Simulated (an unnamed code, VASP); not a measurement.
AlSn in VASP and in the unnamed code

INCAR

```
SYSTEM = AlSn
PREC = Accurate ; ENCUT = 520
EDIFF = 1E-6 ; ISMEAR = 1
SIGMA = 0.28 ; LREAL = .False.
LASPH = .True. ; NELM = 100
ALGO = Normal ; ISIF = 2
LWAVE = .False. ; LCHARG = .True.
GGA = PE ; IVDW = 13
LELF = .True. ; LVHAR = .True.
NBANDS = 16
```

The input KPOINTS:

```
Automatic mesh
0
Gamma
  3 3 2
  0 0 0
```

Contents of POSCAR:

```
AlSn
1.0
    4.1981056157      0.0000000000      0.0000000000
   -2.0990528078      3.6356661109      0.0000000000
    0.0000000000      0.0000000000      3.3068470000
Al Sn
1 1
Direct
    0.0000000000      0.0000000000      0.0000000000
    0.3333333333      0.6666666667      0.5151201431
```

Input for the unnamed code:

```yaml
crystal:
  lattice:
    - [4.1981056157, 0.0, 0.0]
    - [-2.0990528078, 3.6356661109, 0.0]
    - [0.0, 0.0, 3.306847]
  atoms:
    - { symbol: Al, position: [0.0, 0.0, 0.0] }
    - { symbol: Sn, position: [0.3333333333, 0.6666666667, 0.5151201431] }
basis:
  ecutwfc: 420
kpoints:
  mp_grid: { grid: [3, 3, 2] }
hamiltonian:
  xc: pbe
  dispersion: d4
scf:
  occupations: { method: cold, width: 0.28 }
  max_iter: 20
output:
  forces: true
  stress: true
  eigenvalues: true
```

Alike in both runs: task single point; functional PBE; dispersion D4; k mesh 3 × 3 × 2; no spin polarisation.

|  | VASP | unnamed code |
| --- | --- | --- |
| version | VASP 6.6.1 | unnamed code |
| potentials or method | VASP PAW PBE potentials, release 64 (Al, Sn_d), cutoff 520 eV | scalar-relativistic, plane waves, PAW |
| occupations | methfessel-paxton of order 1, width 0.28 eV | cold, width 0.28 eV |
| valence electrons in the cell | 17 | 17 |

```csv
,VASP,unnamed code,unnamed code less VASP
gap on the k mesh at the Fermi level (eV),none,none,-
pressure (GPa),-3.2,-3.1,+0.02
"traceless stress, the component that is largest in VASP (GPa)",-6.12,-5.80,+0.325
rms of the force components (eV/Å),0.052,0.056,+0.0039
```

Atom by atom the forces differ by 0.004 eV/Å (rms over components). A gap of «none» marks a metal or a gap that the smearing closes.

The k mesh is coarse, so the values compare programs but aren't converged.

Run times:

|  | VASP | unnamed code |
| --- | --- | --- |
| wall time | not given | 1.3 s |
| run on | 1 core | 1 thread |
| processor | Intel Xeon 6975P-C | Arm Neoverse N1 |
| launch command | `mpirun -np 1 vasp_std > vasp.out` | `dft run input.yaml --threads 1 --pin off --max-ram 1331MiB --backend cpu --events-out ev --progress --plain --runs-dir out` |

Each time is that of a single run on a shared host, so it is rough. A run may also have computed things that aren't shown. The unnamed code was a development build. These times show the scale of the cost.
